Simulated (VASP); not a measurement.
# CsI (Pm-3m) in VASP: further runs

CsI is run at these levels: HSE06; tasks: single point, relaxation of cell and atoms.

Everything below comes from runs of VASP 6.6.1. Logs are shortened: lines on timing, memory, paths and dates and some standing lists are left out, and cuts for length are marked.

## (1) The cell of the first run

Symmetry: Pm-3m, No. 221, cubic system. Conventional cell: a = 4.608 Å, b = 4.608 Å, c = 4.608 Å, α = 90.00°, β = 90.00°, γ = 90.00°. Within 5.2 Å of Cs (site symmetry m-3m) lie 8 I at 3.99 Å and 6 Cs at 4.61 Å. I (site symmetry m-3m) has 8 Cs at 3.99 Å and 6 I at 4.61 Å within 5.2 Å.

## (2) Single point, HSE06, non-collinear spin, zero start, spin-orbit coupling

Contents of POSCAR:

```
CsI
1.0
    4.6080834137      0.0000000000      0.0000000000
    0.0000000000      4.6080834137      0.0000000000
    0.0000000000      0.0000000000      4.6080834137
Cs I
1 1
Direct
    0.0000000000      0.0000000000      0.0000000000
    0.5000000000      0.5000000000      0.5000000000
```

Contents of INCAR.step1:

```
SYSTEM = CsI
PREC = Accurate ; ENCUT = 400
EDIFF = 1E-5 ; ISMEAR = 0
SIGMA = 0.01 ; LREAL = .False.
LASPH = .True. ; NELM = 200
ALGO = Normal ; ISIF = 2
LWAVE = .True. ; LCHARG = .False.
MAGMOM = 0 0 0 0 0 0 ; LORBIT = 11
LSORBIT = .True. ; GGA_COMPAT = .False.
LORBMOM = .True. ; GGA = PE
NBANDS = 28 ; KPAR = 4
```

Contents of INCAR.step2:

```
SYSTEM = CsI
PREC = Accurate ; ENCUT = 400
EDIFF = 1E-6 ; ISMEAR = 0
SIGMA = 0.01 ; LREAL = .False.
LASPH = .True. ; NELM = 200
ALGO = Normal ; ISIF = 2
LWAVE = .False. ; LCHARG = .False.
MAGMOM = 0 0 0 0 0 0 ; LORBIT = 11
LSORBIT = .True. ; GGA_COMPAT = .False.
LORBMOM = .True. ; GGA = PE
LHFCALC = .True. ; HFSCREEN = 0.2079
PRECFOCK = Normal ; ISTART = 1
NBANDS = 28 ; KPAR = 4
```

Contents of KPOINTS:

```
Automatic mesh
0
Gamma
  4 4 4
  0 0 0
```

Potentials or basis: VASP PAW PBE potentials, release 64 (Cs_sv, I).

Command:

```console
$ cat potpaw_PBE.64/Cs_sv/POTCAR potpaw_PBE.64/I/POTCAR > POTCAR
$ cp INCAR.step1 INCAR
$ mpirun -np 4 vasp_ncl > vasp.out
$ cp INCAR.step2 INCAR
$ mpirun -np 4 vasp_ncl > vasp.out
```

OUTCAR:

```text
SYSTEM = CsI
   PREC = Accurate
   ENCUT = 400
   EDIFF = 1E-6
   ISMEAR = 0
   LREAL = .False.
   LASPH = .True.
   NELM = 200
   ISIF = 2
   LORBIT = 11
   LSORBIT = .True.
   GGA = PE
   LHFCALC = .True.
   HFSCREEN = 0.2079
   PRECFOCK = Normal
   ISTART = 1

 ion  position               nearest neighbor table
   1  0.000  0.000  0.000-
   2  0.500  0.500  0.500-

  LATTYP: Found a simple cubic cell.
 ALAT       =     4.6080834137

  Lattice vectors:

 A1 = (   4.6080834137,   0.0000000000,   0.0000000000)
 A2 = (   0.0000000000,   4.6080834137,   0.0000000000)
 A3 = (   0.0000000000,   0.0000000000,   4.6080834137)

Analysis of symmetry for initial positions (statically):
=====================================================================
 Subroutine PRICEL returns:
 Original cell was already a primitive cell.

 Routine SETGRP: Setting up the symmetry group for a
 simple cubic supercell.

 Subroutine GETGRP returns: Found 48 space group operations
 (whereof 48 operations were pure point group operations)
 out of a pool of 48 trial point group operations.

The static configuration has the point symmetry O_h .

Analysis of symmetry for dynamics (positions and initial velocities):
=====================================================================
 Subroutine PRICEL returns:
 Original cell was already a primitive cell.

 Routine SETGRP: Setting up the symmetry group for a
 simple cubic supercell.

 Subroutine GETGRP returns: Found 48 space group operations
 (whereof 48 operations were pure point group operations)
 out of a pool of 48 trial point group operations.

The dynamic configuration has the point symmetry O_h .

Analysis of structural, dynamic, and magnetic symmetry:
=====================================================================
 Subroutine PRICEL returns:
 Original cell was already a primitive cell.

 Routine SETGRP: Setting up the symmetry group for a
 simple cubic supercell.

 Subroutine GETGRP returns: Found 48 space group operations
 (whereof 48 operations were pure point group operations)
 out of a pool of 48 trial point group operations.

The overall configuration has the point symmetry O_h .

 Subroutine INISYM returns: Found 48 space group operations
 (whereof 48 operations are pure point group operations),
 and found     1 'primitive' translations

----------------------------------------------------------------------------------------

                                     Primitive cell

  volume of cell :      97.8500

  direct lattice vectors                    reciprocal lattice vectors
     4.608083414  0.000000000  0.000000000     0.217009961  0.000000000  0.000000000
     0.000000000  4.608083414  0.000000000     0.000000000  0.217009961  0.000000000
     0.000000000  0.000000000  4.608083414     0.000000000  0.000000000  0.217009961

  length of vectors
     4.608083414  4.608083414  4.608083414     0.217009961  0.217009961  0.217009961

  position of ions in fractional coordinates (direct lattice)
     0.000000000  0.000000000  0.000000000
     0.500000000  0.500000000  0.500000000

  ion indices of the primitive-cell ions
   primitive index   ion index
                 1           1
                 2           2

----------------------------------------------------------------------------------------

 KPOINTS: Automatic mesh

Automatic generation of k-mesh.
 Grid dimensions read from file:
 generate k-points for:    4    4    4

 Generating k-lattice:

  Cartesian coordinates                     Fractional coordinates (reciprocal lattice)
     0.054252490  0.000000000  0.000000000     0.250000000  0.000000000  0.000000000
     0.000000000  0.054252490  0.000000000     0.000000000  0.250000000  0.000000000
     0.000000000  0.000000000  0.054252490     0.000000000  0.000000000  0.250000000

  Length of vectors
     0.054252490  0.054252490  0.054252490

  Shift w.r.t. Gamma in fractional coordinates (k-lattice)
     0.000000000  0.000000000  0.000000000

 Subroutine IBZKPT returns following result:
 ===========================================

 Found     10 irreducible k-points:

 Following reciprocal coordinates:
            Coordinates               Weight
  0.000000  0.000000  0.000000      1.000000
[... 41 lines left out ...]
   EFERMI =   0.00;   METHOD = LEGACY
   ISMEAR =     0;   SIGMA  =   0.01  broadening in eV -4-tet -1-fermi 0-gaus
   EFERMI_NEDOS =   21; number of points for ismear=-14 and -15
   IALGO  =     38    algorithm
   IMIX   =      1    mixing-type and parameters
     AMIX     =   0.40;   BMIX     =  1.00
     AMIX_MAG =   1.60;   BMIX_MAG =  1.00
  volume/ion in A,a.u.               =      48.93       330.16
  Fermi-wavevector in a.u.,A,eV,Ry     =   0.895216  1.691713 10.903868  0.801412
  Thomas-Fermi vector in A             =   2.017520
   LORBIT       =     11    0 simple, 1 ext, 2 COOP (PROOUT), +10 PAW based schemes
   GGA     = PE    functional components
   LHFCALC =     T    Hartree Fock is set to
   PRECFOCK=normal    Normal, Fast or Accurate (Low or Medium for compatibility)
   ENCUT4O =  -1.0   cutoff for four orbital integrals eV
   NKREDX  =     1    reduce k-point grid by
   NKREDY  =     1    reduce k-point grid by
   NKREDZ  =     1    reduce k-point grid by
   AEXX    =    0.2500 exact exchange contribution
   HFSCREEN=    0.2079 screening length (either q_TF or 0.3 A-1)
   HFSCREENC=   0.2079 screening length for correlation (either q_TF or 0.3 A-1)
   ENCUTFOCK=  -1.0 apply spherical cutoff to Coloumb kernel
   IVDW    =     0    specifies the selected vdW correction
   LEPSILON=     F    determine dielectric tensor
   LRPA    =     F    only Hartree local field effects (RPA)
 Gauss-broadening in eV      SIGMA  =   0.01
  energy-cutoff  :      400.00
  volume of cell :       97.85
 maximum number of plane-waves:      3600
  NGX = 24; NGY = 24; NGZ = 24

 number of electron      16.0000010 magnetization      -0.0000000     -0.0000000     -0.0000000

 number of electron      16.0000010 magnetization       0.0000000      0.0000000      0.0000000

 Free energy of the ion-electron system (eV)
  ---------------------------------------------------
  ext. energy  EPLUGINS =         0.00000000
  ---------------------------------------------------
  free energy    TOTEN  =        -6.58589934 eV

  energy without entropy =       -6.58589934  energy(sigma->0) =       -6.58589934

 E-fermi :   0.2608     XC(G=0):  -6.4296

 val. band max:        0.1944100904   @ k =   0.0000   0.0000   0.0000
 cond. band min:       4.7257045995   @ k =   0.0000   0.0000   0.0000
 fundamental gap:      4.5312945091
 Fermi energy:         0.2608469716

 k-point     1 :       0.0000    0.0000    0.0000
  band No.  band energies     occupation
      1     -21.9253      1.00000
      2     -21.9253      1.00000
      3     -11.5559      1.00000
      4     -11.5559      1.00000
      5      -8.7242      1.00000
      6      -8.7242      1.00000
[... 299 lines left out ...]
     27       9.0285      0.00000
     28       9.0285      0.00000

------------------------ aborting loop because EDIFF is reached ----------------------------------------

  FORCE on cell =-STRESS in cart. coord.  units (eV):
  Direction    XX          YY          ZZ          XY          YZ          ZX
  --------------------------------------------------------------------------------------
  -------------------------------------------------------------------------------------
  Total        0.1246601      0.1246601      0.1246601      0.0000000      0.0000000     -0.0000000
  in kB        2.0411601      2.0411601      2.0411601      0.0000000      0.0000000     -0.0000000
  external PRESSURE =       2.0411601 kB  Pullay stress =       0.0000000 kB

 VOLUME and BASIS-vectors are now :
 -----------------------------------------------------------------------------
  energy-cutoff  :      400.00
  volume of cell :       97.85
      direct lattice vectors                 reciprocal lattice vectors
     4.608083414  0.000000000  0.000000000     0.217009961  0.000000000  0.000000000
     0.000000000  4.608083414  0.000000000     0.000000000  0.217009961  0.000000000
     0.000000000  0.000000000  4.608083414     0.000000000  0.000000000  0.217009961

 POSITION                                       TOTAL-FORCE (eV/Angst)
 -----------------------------------------------------------------------------------
      0.00000      0.00000      0.00000         0.000000      0.000000      0.000000
      2.30404      2.30404      2.30404         0.000000      0.000000      0.000000
 -----------------------------------------------------------------------------------
    total drift:                               -0.000002     -0.000002     -0.000002

  FREE ENERGIE OF THE ION-ELECTRON SYSTEM (eV)
  ---------------------------------------------------
  free  energy   TOTEN  =        -6.5858993427 eV

  energy  without entropy=       -6.5858993427  energy(sigma->0) =       -6.58589934

 orbital moment (x)

 # of ion     p       d       tot
 ----------------------------------------
  1         0.000   0.000   0.000
  2        -0.000  -0.000  -0.000
 ----------------------------------------
           -0.000   0.000  -0.000

 orbital moment (y)

 # of ion     p       d       tot
 ----------------------------------------
  1         0.000   0.000   0.000
  2        -0.000  -0.000  -0.000
 ----------------------------------------
           -0.000   0.000  -0.000

 orbital moment (z)

 # of ion     p       d       tot
 ----------------------------------------
  1         0.000   0.000   0.000
  2        -0.000   0.000  -0.000
 ----------------------------------------
           -0.000   0.000  -0.000

 Spin-Orbit-Coupling matrix elements

 Ion:    1  E_soc:     -0.3167916
 l=   1
     0.0000000    -0.0527437    -0.0527437
    -0.0527437     0.0000000    -0.0527437
    -0.0527437    -0.0527437     0.0000000
 l=   2
     0.0000000    -0.0000160     0.0000000    -0.0000160    -0.0000390
    -0.0000160     0.0000000    -0.0000292    -0.0000160    -0.0000097
     0.0000000    -0.0000292     0.0000000    -0.0000292     0.0000000
    -0.0000160    -0.0000160    -0.0000292     0.0000000    -0.0000097
    -0.0000390    -0.0000097     0.0000000    -0.0000097     0.0000000
 l=   3
     0.0000000     0.0000000     0.0000000     0.0000000     0.0000000     0.0000000     0.0000000
     0.0000000     0.0000000     0.0000000     0.0000000     0.0000000     0.0000000     0.0000000
     0.0000000     0.0000000     0.0000000     0.0000000     0.0000000     0.0000000     0.0000000
     0.0000000     0.0000000     0.0000000     0.0000000     0.0000000     0.0000000     0.0000000
     0.0000000     0.0000000     0.0000000     0.0000000     0.0000000     0.0000000     0.0000000
     0.0000000     0.0000000     0.0000000     0.0000000     0.0000000     0.0000000     0.0000000
     0.0000000     0.0000000     0.0000000     0.0000000     0.0000000     0.0000000     0.0000000

 Ion:    2  E_soc:     -0.2410271
 l=   1
     0.0000000    -0.0401663    -0.0401663
    -0.0401663     0.0000000    -0.0401663
    -0.0401663    -0.0401663     0.0000000
 l=   2
     0.0000000    -0.0000007     0.0000000    -0.0000007    -0.0000041
    -0.0000007     0.0000000    -0.0000031    -0.0000007    -0.0000010
     0.0000000    -0.0000031     0.0000000    -0.0000031     0.0000000
    -0.0000007    -0.0000007    -0.0000031     0.0000000    -0.0000010
    -0.0000041    -0.0000010     0.0000000    -0.0000010     0.0000000
 l=   3
     0.0000000     0.0000000     0.0000000     0.0000000     0.0000000     0.0000000     0.0000000
     0.0000000     0.0000000     0.0000000     0.0000000     0.0000000     0.0000000     0.0000000
     0.0000000     0.0000000     0.0000000     0.0000000     0.0000000     0.0000000     0.0000000
     0.0000000     0.0000000     0.0000000     0.0000000     0.0000000     0.0000000     0.0000000
     0.0000000     0.0000000     0.0000000     0.0000000     0.0000000     0.0000000     0.0000000
     0.0000000     0.0000000     0.0000000     0.0000000     0.0000000     0.0000000     0.0000000
     0.0000000     0.0000000     0.0000000     0.0000000     0.0000000     0.0000000     0.0000000

 total charge

# of ion       s       p       d       tot
------------------------------------------
    1        2.151   4.737   0.023   6.912
    2        1.493   2.921   0.002   4.415
--------------------------------------------------
tot          3.644   7.658   0.024  11.327

 magnetization (x)

# of ion       s       p       d       tot
------------------------------------------
    1        0.000   0.000  -0.000  -0.000
    2       -0.000   0.000   0.000  -0.000
--------------------------------------------------
tot         -0.000   0.000  -0.000  -0.000

 magnetization (y)

# of ion       s       p       d       tot
------------------------------------------
    1       -0.000   0.000   0.000  -0.000
    2       -0.000  -0.000   0.000  -0.000
--------------------------------------------------
tot         -0.000  -0.000   0.000  -0.000

 magnetization (z)

# of ion       s       p       d       tot
------------------------------------------
    1       -0.000   0.000   0.000  -0.000
    2       -0.000   0.000  -0.000   0.000
--------------------------------------------------
tot         -0.000   0.000   0.000  -0.000
```

Run time: 12 min. Hardware: 4 MPI ranks of Oxide Virtual Turin-like, shared host; peak memory 0.37 GiB.

Results:

```
Free energy                                           : -6.5859 eV
Pressure                                              : 0.2 GPa
Net moment                                            : 0.00 μB per cell
Valence electrons inside the program's atomic spheres : Cs 6.91; I 4.42
```

Moments on the atoms (μB; x, y, z):
```
Cs  0.00 0.00 0.00
I   0.00 0.00 0.00
```

Caveat: the PAW data sets were made with another functional, which shifts forces and pressure a little.

## (3) Relaxation of cell and atoms, HSE06

POSCAR is that of step 2.

Contents of INCAR.step1:

```
SYSTEM = CsI
ALGO = Normal
EDIFF = 1E-5
EDIFFG = -0.005
ENCUT = 500
GGA = PE
GGA_COMPAT = .False.
IBRION = 2
ISIF = 3
ISMEAR = -1
LASPH = .True.
LCHARG = .False.
LREAL = .False.
LWAVE = .True.
NBANDS = 15
NELM = 120
NELMIN = 4
NSW = 100
PREC = Accurate
SIGMA = 0.02
```

Contents of INCAR.step2:

```
SYSTEM = CsI
ALGO = Normal
EDIFF = 1E-7
EDIFFG = -0.005
ENCUT = 500
GGA = PE
GGA_COMPAT = .False.
HFSCREEN = 0.2079
IBRION = 2
ISIF = 3
ISMEAR = -1
ISTART = 1
LASPH = .True.
LCHARG = .False.
LHFCALC = .True.
LREAL = .False.
LWAVE = .False.
NELM = 120
NELMIN = 4
NSW = 80
PREC = Accurate
PRECFOCK = Normal
SIGMA = 0.02
```

Contents of KPOINTS:

```
k-points
0
Gamma
  4 4 4
  0 0 0
```

Potentials or basis: VASP PAW PBE potentials, release 64 (Cs_sv, I).

Command:

```console
$ cat potpaw_PBE.64/Cs_sv/POTCAR potpaw_PBE.64/I/POTCAR > POTCAR
$ cp INCAR.step1 INCAR
$ mpirun -np 1 vasp_std > vasp.out
$ cp INCAR.step2 INCAR
$ mpirun -np 1 vasp_std > vasp.out
```

Run time: 71 min. Hardware: 1 thread of AMD EPYC 9755, shared host; peak memory 0.29 GiB.

The run converged. Its results:

```
Free energy                           : -6.3091 eV
Relaxed volume                        : 49.87 Å³/atom
Relaxed cell                          : a = 4.637 Å, b = 4.637 Å, c = 4.637 Å, α = 90.00°, β = 90.00°, γ = 90.00°
Space group after relaxing (to 0.1 Å) : Pm-3m (No. 221)
Energy gained by relaxing             : 0.6 meV/atom
Ionic steps                           : 4
Pressure after relaxing               : 0.0 GPa
Band gap on the k mesh                : 4.71 eV (least direct gap 4.81 eV)
```

Step by step:
```csv
step,energy change (eV),largest force (eV/Å),pressure (GPa),volume (Å³)
1,0.0000,0.0000,0.20,97.85
2,-0.0009,0.0000,0.11,98.73
3,-0.0012,0.0000,0.02,99.54
4,-0.0012,0.0000,0.00,99.73
```

Final structure:
```
Cs I
1.0
     4.63747    0.00000    0.00000
     0.00000    4.63747    0.00000
     0.00000    0.00000    4.63747
Cs I
1 1
Direct
  0.00000 0.00000 0.00000
  0.50000 0.50000 0.50000
```

Levels at points of the mesh, in eV from the valence-band top:
```tsv
k point	band 6	band 7	band 8	band 9	band 10	band 11
(0.00, 0.00, 0.00)	-0.10	-0.10	-0.10	4.71	5.21	5.21
(0.50, 0.00, 0.00)	-1.53	-0.22	-0.22	6.27	7.31	7.62
(0.50, 0.50, 0.00)	-0.89	-0.89	0.00	5.22	5.92	7.17
(0.50, 0.50, 0.50)	-1.27	-1.27	-1.27	8.05	8.05	8.05
```

Caveat: the PAW data sets were made with another functional, which shifts forces and pressure a little; spin-orbit coupling is left out, which moves the levels of the heavy elements.
